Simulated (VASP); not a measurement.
# MgS (P1) in VASP: single point with PBEsol

Aim: the single point of MgS with PBEsol.

All numbers are computed with VASP 6.6.1; they aren't measurements. Logs are shortened: lines on timing, memory, paths and dates and some standing lists are left out, and cuts for length are marked.

## (1) The cell of the first run

The typed cell holds 4 atoms: a = 3.961 Å, b = 4.034 Å, c = 6.510 Å, α = 89.69°, β = 89.38°, γ = 118.40°.

## (2) Single point, PBEsol

INCAR

```
SYSTEM = MgS
PREC = Accurate
ENCUT = 600
EDIFF = 1E-6
ISMEAR = 0
SIGMA = 0.01
LREAL = .False.
LASPH = .True.
NELM = 120
ALGO = Normal
ISIF = 2
LWAVE = .False.
LCHARG = .False.
GGA = PS
NBANDS = 16
GGA_COMPAT = .False.
```

KPOINTS

```
regular mesh
0
Gamma
  3 3 2
  0 0 0
```

POSCAR

```
MgS
1.0
    3.9612600000      0.0351400000      0.0218200000
   -1.9502000000      3.5316000000      0.0108500000
    0.0347900000      0.0400600000      6.5095300000
Mg S
2 2
Direct
    0.6280400000      0.3830600000      0.5154400000
    0.2660200000      0.6366700000      0.9702500000
    0.3681800000      0.7039800000      0.3762200000
    0.6849100000      0.3211700000      0.8889400000
```

Potentials or basis: VASP PAW PBE potentials, release 64 (Mg, S).

Started as:

```bash
$ cat potpaw_PBE.64/Mg/POTCAR potpaw_PBE.64/S/POTCAR > POTCAR
$ mpirun -np 1 vasp_std > vasp.out
```

OUTCAR:

```text
SYSTEM = MgS
   PREC = Accurate
   ENCUT = 600
   EDIFF = 1E-6
   ISMEAR = 0
   LREAL = .False.
   LASPH = .True.
   NELM = 120
   ISIF = 2
   GGA = PS

 ion  position               nearest neighbor table
   1  0.628  0.383  0.515-   3 2.20   4 2.47   3 2.60   3 2.72   2 3.63
   2  0.266  0.637  0.970-   4 2.11   4 2.50   4 2.58   3 2.67   1 3.63
   3  0.368  0.704  0.376-   1 2.20   1 2.60   2 2.67   1 2.72
   4  0.685  0.321  0.889-   2 2.11   1 2.47   2 2.50   2 2.58

  LATTYP: Found a triclinic cell.
 ALAT       =     9.4484658052
 B/A-ratio  =     1.1160657496
 C/A-ratio  =     0.6889738888
 COS(alpha) =     0.0001056987
 COS(beta)  =     0.6867464871
 COS(gamma) =     0.7131470198

  Lattice vectors:

 A1 = (   5.8766700000,  -3.5365200000,  -6.4985600000)
 A2 = (   7.8616600000,  -7.0280600000,   0.0001200000)
 A3 = (  -0.0347900000,  -0.0400600000,  -6.5095300000)

Analysis of symmetry for initial positions (statically):
=====================================================================
 Subroutine PRICEL returns:
 Original cell was already a primitive cell.

 Routine SETGRP: Setting up the symmetry group for a
 triclinic supercell.

 Subroutine GETGRP returns: Found  1 space group operations
 (whereof  1 operations were pure point group operations)
 out of a pool of  2 trial point group operations.

The static configuration has the point symmetry C_1 .

Analysis of symmetry for dynamics (positions and initial velocities):
=====================================================================
 Subroutine PRICEL returns:
 Original cell was already a primitive cell.

 Routine SETGRP: Setting up the symmetry group for a
 triclinic supercell.

 Subroutine GETGRP returns: Found  1 space group operations
 (whereof  1 operations were pure point group operations)
 out of a pool of  2 trial point group operations.

The dynamic configuration has the point symmetry C_1 .

 Subroutine INISYM returns: Found  1 space group operations
 (whereof  1 operations are pure point group operations),
 and found     1 'primitive' translations

----------------------------------------------------------------------------------------

                                     Primitive cell

  volume of cell :      91.5056
[... 76 lines left out ...]
   ENCUT  =  600.0 eV  44.10 Ry    6.64 a.u.   7.91  8.06 13.00*2*pi/ulx,y,z
   NELM   =    120;   NELMIN=  2; NELMDL= -5     # of ELM steps
   EDIFF  = 0.1E-05   stopping-criterion for ELM
   LREAL  =      F    real-space projection
   EDIFFG = 0.1E-04   stopping-criterion for IOM
   NSW    =      0    number of steps for IOM
   IBRION =     -1    ionic relax: 0-MD 1-quasi-New 2-CG
   NFREE  =      0    steps in history (QN), initial steepest desc. (CG)
   ISIF   =      2    stress and relaxation
   ISYM   =      2    0-nonsym 1-usesym 2-fastsym
   POTIM  = 0.5000    time-step for ionic-motion
   TEBEG  =    0.0;   TEEND  =   0.0 temperature during run
   PSTRESS=    0.0 pullay stress
   NELECT =      16.0000    total number of electrons
   NUPDOWN=      -1.0000    fix difference up-down
   EMIN   =  10.00;   EMAX   =-10.00  energy-range for DOS
   EFERMI =   0.00;   METHOD = LEGACY
   ISMEAR =     0;   SIGMA  =   0.01  broadening in eV -4-tet -1-fermi 0-gaus
   EFERMI_NEDOS =   21; number of points for ismear=-14 and -15
   IALGO  =     38    algorithm
   IMIX   =      4    mixing-type and parameters
     AMIX     =   0.40;   BMIX     =  1.00
     AMIX_MAG =   1.60;   BMIX_MAG =  1.00
  volume/ion in A,a.u.               =      22.88       154.38
  Fermi-wavevector in a.u.,A,eV,Ry     =   0.915445  1.729940 11.402218  0.838039
  Thomas-Fermi vector in A             =   2.040187
   LORBIT       =      0    0 simple, 1 ext, 2 COOP (PROOUT), +10 PAW based schemes
   GGA     = PS    functional components
   LHFCALC =     F    Hartree Fock is set to
   AEXX    =    0.0000 exact exchange contribution
   IVDW    =     0    specifies the selected vdW correction
   LEPSILON=     F    determine dielectric tensor
   LRPA    =     F    only Hartree local field effects (RPA)
 non-spin polarized calculation
 Gauss-broadening in eV      SIGMA  =   0.01
  energy-cutoff  :      600.00
  volume of cell :       91.51
 maximum number of plane-waves:      3067
   NGX = 15   NGY = 17   NGZ = 25

 number of electron      16.0000000 magnetization

 Free energy of the ion-electron system (eV)
  ---------------------------------------------------
  ext. energy  EPLUGINS =         0.00000000
  ---------------------------------------------------
  free energy    TOTEN  =       -16.81616246 eV

  energy without entropy =      -16.81616246  energy(sigma->0) =      -16.81616246

 E-fermi :   1.6230     XC(G=0):  -8.5225

 val. band max:        1.5631061577   @ k =   0.0000   0.0000   0.0000
 cond. band min:       4.1065480771   @ k =   0.0000   0.0000   0.0000
 fundamental gap:      2.5434419194
 Fermi energy:         1.6229663617

 k-point     1 :       0.0000    0.0000    0.0000
  band No.  band energies     occupation
      1     -10.5441      2.00000
      2      -9.3642      2.00000
      3      -2.1621      2.00000
      4      -0.1380      2.00000
      5       0.4294      2.00000
      6       0.9990      2.00000
[... 167 lines left out ...]
      3      -1.8759      2.00000
      4      -1.4364      2.00000
      5      -0.4974      2.00000
      6       0.0419      2.00000
[... 8 lines left out ...]
     15       9.8254      0.00000
     16      10.2853      0.00000

------------------------ aborting loop because EDIFF is reached ----------------------------------------

  FORCE on cell =-STRESS in cart. coord.  units (eV):
  Direction    XX          YY          ZZ          XY          YZ          ZX
  --------------------------------------------------------------------------------------
  -------------------------------------------------------------------------------------
  Total        4.8226774      1.1682549     -1.2003672      1.0873611     -0.1621370      2.6982103
  in kB       84.4405332     20.4550414    -21.0172983     19.0386682     -2.8388663     47.2431169
  external PRESSURE =      27.9594254 kB  Pullay stress =       0.0000000 kB

 VOLUME and BASIS-vectors are now :
 -----------------------------------------------------------------------------
  energy-cutoff  :      600.00
  volume of cell :       91.51
      direct lattice vectors                 reciprocal lattice vectors
     3.961260000  0.035140000  0.021820000     0.251226300  0.138737502 -0.002196470
    -1.950200000  3.531600000  0.010850000    -0.002490238  0.281787918 -0.001720829
     0.034790000  0.040060000  6.509530000    -0.000837962 -0.000934730  0.153631153

 POSITION                                       TOTAL-FORCE (eV/Angst)
 -----------------------------------------------------------------------------------
      1.75872      1.39553      3.37313         2.033969     -1.117330     -0.088828
     -0.15410      2.29668      6.32858         3.007133      1.793907      1.598187
      0.09864      2.51418      2.46469        -2.015356      0.963562     -0.525973
      2.11769      1.19392      5.80501        -3.025746     -1.640139     -0.983386
 -----------------------------------------------------------------------------------
    total drift:                               -0.000401      0.000031      0.000363

  FREE ENERGIE OF THE ION-ELECTRON SYSTEM (eV)
  ---------------------------------------------------
  free  energy   TOTEN  =       -16.8161624598 eV

  energy  without entropy=      -16.8161624598  energy(sigma->0) =      -16.81616246
```

OSZICAR:

```text
N       E                     dE             d eps       ncg     rms          rms(c)
DAV:   1     0.687796056186E+02    0.68780E+02   -0.63882E+03   320   0.899E+02
DAV:   2    -0.115008540792E+02   -0.80280E+02   -0.71831E+02   496   0.141E+02
DAV:   3    -0.179151469317E+02   -0.64143E+01   -0.63798E+01   432   0.436E+01
DAV:   4    -0.179955571266E+02   -0.80410E-01   -0.80403E-01   376   0.596E+00
DAV:   5    -0.179969840732E+02   -0.14269E-02   -0.14269E-02   440   0.812E-01    0.555E+00
DAV:   6    -0.169180879937E+02    0.10789E+01   -0.15066E+00   352   0.582E+00    0.398E+00
DAV:   7    -0.168154904814E+02    0.10260E+00   -0.39382E-01   432   0.304E+00    0.300E+00
DAV:   8    -0.168184046038E+02   -0.29141E-02   -0.35675E-02   432   0.124E+00    0.149E+00
DAV:   9    -0.168158299228E+02    0.25747E-02   -0.59922E-03   400   0.452E-01    0.256E-01
DAV:  10    -0.168160347657E+02   -0.20484E-03   -0.59721E-04   440   0.126E-01    0.728E-02
DAV:  11    -0.168161552176E+02   -0.12045E-03   -0.14421E-04   432   0.818E-02    0.255E-02
DAV:  12    -0.168161621165E+02   -0.68990E-05   -0.29377E-05   432   0.322E-02    0.152E-02
DAV:  13    -0.168161624598E+02   -0.34323E-06   -0.28828E-06   400   0.939E-03
   1 F= -.16816162E+02 E0= -.16816162E+02  d E =-.859650E-19
```

stdout:

```text
POSCAR found type information on POSCAR MgS
 POSCAR found :  2 types and       4 ions
 scaLAPACK will be used
 -----------------------------------------------------------------------------
|                                                                             |
|                                                                             |
|     You enforced a specific xc type in the INCAR file but a different       |
|     I HOPE YOU KNOW WHAT YOU ARE DOING!                                     |
|                                                                             |
 -----------------------------------------------------------------------------

 LDA part: xc-table for (Slater+PW92), standard interpolation
 POSCAR, INCAR and KPOINTS ok, starting setup
 FFT: planning ... GRIDC
 FFT: planning ... GRID_SOFT
 FFT: planning ... GRID
 WAVECAR not read
 entering main loop
```

Run time: 19 s. Hardware: 1 thread of Intel Xeon 8481C, shared host; peak memory 0.23 GiB.

Results:

```yaml
Free_energy: -16.8162 eV
Pressure: 2.8 GPa
Largest_force: 3.849 eV/Å
Band_gap_on_the_k_mesh: 2.54 eV
```

Forces on the atoms (eV/Å):
```
Mg   2.034 -1.117 -0.089
Mg   3.007  1.794  1.598
S   -2.015  0.964 -0.526
S   -3.026 -1.640 -0.983
```

Stress tensor (GPa, compression positive):
```
 8.44  1.90  4.72
 1.90  2.05 -0.28
 4.72 -0.28 -2.10
```

Caveat: the k points lie up to 0.60 Å⁻¹ apart; the PAW data sets were made with another functional, which shifts forces and pressure a little.
